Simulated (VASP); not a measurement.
# WSeS (v_f.b) in VASP: single point with PBEsol+D3(BJ)

Aim: the single point of WSeS (v_f.b) with PBEsol+D3(BJ).

Program: VASP 6.6.1. These are calculated values, not measurements. Logs are shortened: lines on timing, memory, paths and dates and some standing lists are left out, and cuts for length are marked.

### 1 The cell of the first run

The cell holds a slab with vacuum, 3 atoms: a = 3.152 Å, b = 3.152 Å, c = 24.540 Å, α = 90.00°, β = 90.00°, γ = 120.00°.

### 2 Single point, PBEsol+D3(BJ)

INCAR

```
SYSTEM = WSeS
  PREC = Accurate
  ENCUT = 400
  EDIFF = 1E-6
  ISMEAR = 0
  SIGMA = 0.04
  LREAL = .False.
  LASPH = .True.
  NELM = 120
  ALGO = Normal
  ISIF = 2
  LWAVE = .False.
  LCHARG = .True.
  LDIPOL = .True.
  IDIPOL = 3
  DIPOL = 0.5 0.5 0.625
  GGA = PS
  IVDW = 12
  LELF = .True.
  LVHAR = .True.
  LVACPOTAV = .True.
  NBANDS = 20
  GGA_COMPAT = .False.
  NELMDL = -8
```

KPOINTS

```
regular mesh
0
Gamma
  12 12 1
  0 0 0
```

POSCAR

```
WSeS
1.0
    3.1524280129      0.0000000000      0.0000000000
   -1.5762140065      2.7300827428      0.0000000000
    0.0000000000      0.0000000000     24.5400000000
Se W S
1 1 1
Direct
    0.0000000000      0.0000000000      0.5569069874
    0.3333333333      0.6666666667      0.6269780004
    0.0000000000      0.0000000000      0.6901863813
```

Potentials or basis: VASP PAW PBE potentials, release 64 (Se, W_sv, S).

The run is started by

```sh
$ cat potpaw_PBE.64/Se/POTCAR potpaw_PBE.64/W_sv/POTCAR potpaw_PBE.64/S/POTCAR > POTCAR
$ mpirun -np 1 vasp_std > vasp.out
```

OUTCAR:

```text
SYSTEM = WSeS
   PREC = Accurate
   ENCUT = 400
   EDIFF = 1E-6
   ISMEAR = 0
   LREAL = .False.
   LASPH = .True.
   NELM = 120
   ISIF = 2
   GGA = PS
   IVDW = 12
   NELMDL = -8
 IVDW          = 12

 ion  position               nearest neighbor table
   1  0.000  0.000  0.557-   2 2.50   2 2.50   2 2.50
   2  0.333  0.667  0.627-   3 2.39   3 2.39   3 2.39   1 2.50   1 2.50   1 2.50
   3  0.000  0.000  0.690-   2 2.39   2 2.39   2 2.39

  LATTYP: Found a hexagonal cell.
 ALAT       =     3.1524280129
 C/A-ratio  =     7.7844759340

  Lattice vectors:

 A1 = (   3.1524280129,   0.0000000000,   0.0000000000)
 A2 = (  -1.5762140065,   2.7300827428,   0.0000000000)
 A3 = (   0.0000000000,   0.0000000000,  24.5400000000)

Analysis of symmetry for initial positions (statically):
=====================================================================
 Subroutine PRICEL returns:
 Original cell was already a primitive cell.

 Routine SETGRP: Setting up the symmetry group for a
 hexagonal supercell.

 Subroutine GETGRP returns: Found  6 space group operations
 (whereof  6 operations were pure point group operations)
 out of a pool of 24 trial point group operations.

The static configuration has the point symmetry C_3v.

Analysis of symmetry for dynamics (positions and initial velocities):
=====================================================================
 Subroutine PRICEL returns:
 Original cell was already a primitive cell.

 Routine SETGRP: Setting up the symmetry group for a
 hexagonal supercell.

 Subroutine GETGRP returns: Found  6 space group operations
 (whereof  6 operations were pure point group operations)
 out of a pool of 24 trial point group operations.

The dynamic configuration has the point symmetry C_3v.

 Subroutine INISYM returns: Found  6 space group operations
 (whereof  6 operations are pure point group operations),
 and found     1 'primitive' translations

----------------------------------------------------------------------------------------

                                     Primitive cell

  volume of cell :     211.2008

  direct lattice vectors                    reciprocal lattice vectors
     3.152428013  0.000000000  0.000000000     0.317215808  0.183144632  0.000000000
    -1.576214007  2.730082743  0.000000000     0.000000000  0.366289265  0.000000000
     0.000000000  0.000000000 24.540000000     0.000000000  0.000000000  0.040749796

  length of vectors
     3.152428013  3.152428013 24.540000000     0.366289265  0.366289265  0.040749796

  position of ions in fractional coordinates (direct lattice)
     0.000000000  0.000000000  0.556906987
     0.333333333  0.666666667  0.626978000
     0.000000000  0.000000000  0.690186381

  ion indices of the primitive-cell ions
   primitive index   ion index
                 1           1
                 2           2
                 3           3

----------------------------------------------------------------------------------------

 KPOINTS: regular mesh

Automatic generation of k-mesh.
 Grid dimensions read from file:
 generate k-points for:   12   12    1

 Generating k-lattice:

  Cartesian coordinates                     Fractional coordinates (reciprocal lattice)
     0.026434651  0.015262053  0.000000000     0.083333333  0.000000000  0.000000000
     0.000000000  0.030524105  0.000000000     0.000000000  0.083333333  0.000000000
     0.000000000  0.000000000  0.040749796     0.000000000  0.000000000  1.000000000

  Length of vectors
     0.030524105  0.030524105  0.040749796

  Shift w.r.t. Gamma in fractional coordinates (k-lattice)
     0.000000000  0.000000000  0.000000000

 Subroutine IBZKPT returns following result:
 ===========================================

 Found     19 irreducible k-points:

 Following reciprocal coordinates:
            Coordinates               Weight
  0.000000  0.000000  0.000000      1.000000
  0.083333 -0.000000  0.000000      6.000000
  0.166667 -0.000000  0.000000      6.000000
  0.250000  0.000000  0.000000      6.000000
  0.333333  0.000000  0.000000      6.000000
  0.416667 -0.000000  0.000000      6.000000
[... 11 lines left out ...]
  0.333333  0.250000  0.000000     12.000000
  0.333333  0.333333  0.000000      2.000000
   k-points           NKPTS =     19   k-points in BZ     NKDIM =     19   number of bands    NBANDS=     20
   number of dos      NEDOS =    301   number of ions     NIONS =      3
   total plane-waves  NPLWV =  92160
   dimension x,y,z NGX =    24 NGY =   24 NGZ =  160
   dimension x,y,z NGXF=    48 NGYF=   48 NGZF=  320
   ions per type =               1   1   1
   NGX,Y,Z   is equivalent  to a cutoff of  12.66, 12.66, 10.84 a.u.
   NGXF,Y,Z  is equivalent  to a cutoff of  25.31, 25.31, 21.68 a.u.
 SYSTEM =  WSeS
   PREC   = accura    normal or accurate (medium, high low for compatibility)
   ISTART =      0    job   : 0-new  1-cont  2-samecut
   ICHARG =      2    charge: 1-file 2-atom 10-const
   ISPIN  =      1    spin polarized calculation?
   LNONCOLLINEAR =      F non collinear calculations
   LSORBIT =      F    spin-orbit coupling
   LASPH  =      T    aspherical Exc in radial PAW
   ENCUT  =  400.0 eV  29.40 Ry    5.42 a.u.   5.14  5.14 40.02*2*pi/ulx,y,z
   NELM   =    120;   NELMIN=  2; NELMDL= -8     # of ELM steps
   EDIFF  = 0.1E-05   stopping-criterion for ELM
   LREAL  =      F    real-space projection
   EDIFFG = 0.1E-04   stopping-criterion for IOM
   NSW    =      0    number of steps for IOM
   IBRION =     -1    ionic relax: 0-MD 1-quasi-New 2-CG
   NFREE  =      0    steps in history (QN), initial steepest desc. (CG)
   ISIF   =      2    stress and relaxation
   ISYM   =      2    0-nonsym 1-usesym 2-fastsym
   POTIM  = 0.5000    time-step for ionic-motion
   TEBEG  =    0.0;   TEEND  =   0.0 temperature during run
   PSTRESS=    0.0 pullay stress
   NELECT =      26.0000    total number of electrons
   NUPDOWN=      -1.0000    fix difference up-down
   EMIN   =  10.00;   EMAX   =-10.00  energy-range for DOS
   EFERMI =   0.00;   METHOD = LEGACY
   ISMEAR =     0;   SIGMA  =   0.04  broadening in eV -4-tet -1-fermi 0-gaus
   EFERMI_NEDOS =   21; number of points for ismear=-14 and -15
   IALGO  =     38    algorithm
   IMIX   =      4    mixing-type and parameters
     AMIX     =   0.40;   BMIX     =  1.00
     AMIX_MAG =   1.60;   BMIX_MAG =  1.00
  volume/ion in A,a.u.               =      70.40       475.08
  Fermi-wavevector in a.u.,A,eV,Ry     =   0.814393  1.538980  9.023876  0.663236
  Thomas-Fermi vector in A             =   1.924292
   LORBIT       =      0    0 simple, 1 ext, 2 COOP (PROOUT), +10 PAW based schemes
   GGA     = PS    functional components
   LHFCALC =     F    Hartree Fock is set to
   AEXX    =    0.0000 exact exchange contribution
   IVDW    =    12    specifies the selected vdW correction
   LEPSILON=     F    determine dielectric tensor
   LRPA    =     F    only Hartree local field effects (RPA)
 non-spin polarized calculation
 Gauss-broadening in eV      SIGMA  =   0.04
  energy-cutoff  :      400.00
  volume of cell :      211.20
 maximum number of plane-waves:      3862
 NGX is ok and might be reduce to    24
   NGX = 11   NGY = 11   NGZ = 81

 dipolmoment           0.000000      0.000000     -0.000019 electrons x Angstroem

 number of electron      25.9999997 magnetization

 dipolmoment           0.000000      0.000000      0.032733 electrons x Angstroem

 Free energy of the ion-electron system (eV)
  ---------------------------------------------------
  ext. energy  EPLUGINS =         0.00000000
  ---------------------------------------------------
  free energy    TOTEN  =       -24.18140855 eV

  energy without entropy =      -24.18140855  energy(sigma->0) =      -24.18140855

 E-fermi :  -1.9338     XC(G=0):  -3.3085

 val. band max:       -2.2581193284   @ k =   0.3333   0.3333   0.0000
 cond. band min:      -0.5030058377   @ k =   0.1667   0.1667   0.0000
 fundamental gap:      1.7551134907
 Fermi energy:        -1.9337941314

 k-point     1 :       0.0000    0.0000    0.0000
  band No.  band energies     occupation
      1     -76.0790      2.00000
      2     -40.3987      2.00000
      3     -40.1602      2.00000
      4     -40.1602      2.00000
      5     -17.3737      2.00000
      6     -15.7895      2.00000
[... 12 lines left out ...]
     19       3.0638      0.00000
     20       3.1480      0.00000

 k-point     2 :       0.0833   -0.0000    0.0000
  band No.  band energies     occupation
      1     -76.0777      2.00000
      2     -40.3940      2.00000
      3     -40.1857      2.00000
      4     -40.1661      2.00000
      5     -17.2518      2.00000
      6     -15.7323      2.00000
[... 12 lines left out ...]
     19       3.2765      0.00000
     20       3.3119      0.00000

 k-point     3 :       0.1667   -0.0000    0.0000
  band No.  band energies     occupation
      1     -76.0741      2.00000
      2     -40.3810      2.00000
      3     -40.2547      2.00000
      4     -40.1821      2.00000
      5     -16.9019      2.00000
      6     -15.5693      2.00000
[... 12 lines left out ...]
     19       3.6976      0.00000
     20       3.7564      0.00000

 k-point     4 :       0.2500    0.0000    0.0000
  band No.  band energies     occupation
      1     -76.0693      2.00000
      2     -40.3633      2.00000
      3     -40.3476      2.00000
      4     -40.2040      2.00000
      5     -16.3731      2.00000
      6     -15.3272      2.00000
[... 12 lines left out ...]
     19       4.2963      0.00000
     20       4.4130      0.00000

 k-point     5 :       0.3333    0.0000    0.0000
  band No.  band energies     occupation
      1     -76.0644      2.00000
      2     -40.4392      2.00000
      3     -40.3454      2.00000
      4     -40.2257      2.00000
      5     -15.7581      2.00000
      6     -15.0556      2.00000
[... 12 lines left out ...]
     19       4.6660      0.00000
     20       5.0396      0.00000

 k-point     6 :       0.4167   -0.0000    0.0000
  band No.  band energies     occupation
      1     -76.0608      2.00000
      2     -40.5053      2.00000
      3     -40.3323      2.00000
      4     -40.2415      2.00000
      5     -15.2217      2.00000
      6     -14.8284      2.00000
[... 12 lines left out ...]
     19       4.9077      0.00000
     20       5.2066      0.00000

 k-point     7 :       0.5000    0.0000    0.0000
  band No.  band energies     occupation
      1     -76.0595      2.00000
      2     -40.5293      2.00000
      3     -40.3275      2.00000
      4     -40.2473      2.00000
      5     -15.0011      2.00000
      6     -14.7328      2.00000
[... 12 lines left out ...]
     19       5.1427      0.00000
     20       5.3518      0.00000
[... 162 lines left out ...]
 k-point    15 :       0.3333    0.1667    0.0000
  band No.  band energies     occupation
      1     -76.0595      2.00000
      2     -40.4832      2.00000
      3     -40.3276      2.00000
      4     -40.2953      2.00000
      5     -15.0358      2.00000
      6     -14.7224      2.00000
[... 12 lines left out ...]
     19       5.6208      0.00000
     20       6.1951      0.00000

 k-point    16 :       0.4167    0.1667    0.0000
  band No.  band energies     occupation
      1     -76.0584      2.00000
      2     -40.4991      2.00000
      3     -40.3234      2.00000
      4     -40.3053      2.00000
      5     -14.8450      2.00000
      6     -14.6286      2.00000
[... 12 lines left out ...]
     19       6.1339      0.00000
     20       6.6660      0.00000

 k-point    17 :       0.2500    0.2500    0.0000
  band No.  band energies     occupation
      1     -76.0595      2.00000
      2     -40.4613      2.00000
      3     -40.3276      2.00000
      4     -40.3178      2.00000
      5     -15.0473      2.00000
      6     -14.7186      2.00000
[... 12 lines left out ...]
     19       5.6524      0.00000
     20       5.9806      0.00000

 k-point    18 :       0.3333    0.2500    0.0000
  band No.  band energies     occupation
      1     -76.0578      2.00000
      2     -40.4656      2.00000
      3     -40.3550      2.00000
      4     -40.3210      2.00000
      5     -14.7556      2.00000
      6     -14.5640      2.00000
[... 12 lines left out ...]
     19       5.3976      0.00000
     20       6.6624      0.00000

 k-point    19 :       0.3333    0.3333    0.0000
  band No.  band energies     occupation
      1     -76.0571      2.00000
      2     -40.4357      2.00000
      3     -40.4004      2.00000
      4     -40.3187      2.00000
      5     -14.6568      2.00000
      6     -14.4943      2.00000
[... 12 lines left out ...]
     19       4.8186      0.00000
     20       6.9271      0.00000

------------------------ aborting loop because EDIFF is reached ----------------------------------------

 Edisp (eV)   -0.83184

 E8    (eV) :    -0.5710

  FORCE on cell =-STRESS in cart. coord.  units (eV):
  Direction    XX          YY          ZZ          XY          YZ          ZX
  --------------------------------------------------------------------------------------
  -------------------------------------------------------------------------------------
  Total       1.02633     1.02633     0.27731    -0.00000     0.00000     0.00000
  in kB       7.78579     7.78579     2.10367    -0.00000     0.00000     0.00000
  external pressure =        5.89 kB  Pullay stress =        0.00 kB

 VOLUME and BASIS-vectors are now :
 -----------------------------------------------------------------------------
  energy-cutoff  :      400.00
  volume of cell :      211.20
      direct lattice vectors                 reciprocal lattice vectors
     3.152428013  0.000000000  0.000000000     0.317215808  0.183144632  0.000000000
    -1.576214007  2.730082743  0.000000000     0.000000000  0.366289265  0.000000000
     0.000000000  0.000000000 24.540000000     0.000000000  0.000000000  0.040749796

 POSITION                                       TOTAL-FORCE (eV/Angst)
 -----------------------------------------------------------------------------------
      0.00000      0.00000     13.66650        -0.000000     -0.000000     -0.149701
     -0.00000      1.82006     15.38604         0.000000      0.000000      0.117349
      0.00000      0.00000     16.93717         0.000000     -0.000000      0.032352
 -----------------------------------------------------------------------------------
    total drift:                                0.000000     -0.000000      0.000194

  FREE ENERGIE OF THE ION-ELECTRON SYSTEM (eV)
  ---------------------------------------------------
  free  energy   TOTEN  =       -25.0132475440 eV

  energy  without entropy=      -25.0132475440  energy(sigma->0) =      -25.01324754

 vacuum level on the upper side and lower side of the slab         3.475         2.786
```

Wall time 3.1 min (1 thread of AMD EPYC 7R13, shared host); peak memory 0.3 GiB.

What came out:

| Property | Result |
| --- | --- |
| Free energy | -25.0132 eV |
| Largest force | 0.150 eV/Å |
| Band gap on the k mesh | 1.76 eV, indirect (least direct gap 2.08 eV) |
| Dispersion energy per atom | -0.277 eV |

Forces in eV/Å, atoms in the order of the input:
```
Se   0.000  0.000 -0.150
W    0.000  0.000  0.117
S    0.000  0.000  0.032
```

Levels at points of the mesh, in eV from the valence-band top:
| k point | band 10 | band 11 | band 12 | band 13 | band 14 | band 15 | band 16 | band 17 |
| --- | --- | --- | --- | --- | --- | --- | --- | --- |
| (0.00, 0.00, 0.00) | -2.50 | -1.08 | -1.08 | -0.35 | 3.16 | 3.16 | 3.48 | 3.48 |
| (0.50, 0.00, 0.00) | -3.19 | -2.32 | -1.00 | -0.78 | 3.05 | 3.15 | 4.01 | 4.82 |

Caveat: the PAW data sets were made with another functional, which shifts forces and pressure a little; spin-orbit coupling is left out, which moves the levels of the heavy elements.
